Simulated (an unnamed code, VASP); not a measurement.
# One calculation of TaCl3F, two programs

```xyz
10
Lattice="0.0000 -6.7736 0.0000 -6.6341 -3.3868 0.0407 -0.5468 -3.3868 -6.7191" Properties=species:S:1:pos:R:3 pbc="T T T"
Ta   -0.0226   -1.4801   -0.0339
Ta   -0.0226   -5.2935   -0.0339
Cl   -1.6366   -1.6893   -1.6824
Cl   -1.6366   -5.0842   -1.6824
Cl   -5.2677   -3.3868   -1.3438
Cl   -1.9472  -10.1603   -5.3904
Cl   -1.6604   -6.7736   -5.4962
Cl   -5.3782   -6.7736   -1.0589
F    -5.8849   -8.2753   -5.3704
F    -5.8849  -12.0453   -5.3704
```

Alike in both runs: task single point; functional PBE; k mesh 4 × 4 × 4; occupations gaussian, width 0.1 eV; no spin polarisation.

```csv
,VASP,unnamed code
version,VASP 6.6.1,unnamed code
potentials or method,"VASP PAW PBE potentials, release 64 (Ta_sv_GW, Cl, F)","scalar-relativistic, plane waves, PAW"
plane-wave cutoff (eV),700,420
valence electrons in the cell,82,82
```

|  | VASP | unnamed code | unnamed code less VASP |
| --- | --- | --- | --- |
| gap on the k mesh at the Fermi level (eV) | 1.63 | 1.63 | 0.000 |
| least direct gap on the mesh (eV) | 1.65 | 1.65 | +0.001 |
| pressure (GPa) | 0.0 | 0.0 | +0.04 |
| traceless stress, the component that is largest in VASP (GPa) | 0.12 | -0.02 | -0.137 |
| rms of the force components (eV/Å) | 0.057 | 0.001 | -0.0561 |

Atom by atom the forces differ by 0.059 eV/Å (rms over components).

Neither program's run includes spin-orbit coupling.

Run times:

- unnamed code: 28 s of wall time on 1 thread of an Arm Neoverse V1, started by `dft run input.yaml --threads 1 --pin off --max-ram 2560MiB --backend cpu --events-out ev --progress --plain --runs-dir out`.

Each time is that of a single run on a shared host, so it is rough. A time includes anything else that the run computed. The unnamed code was a development build.
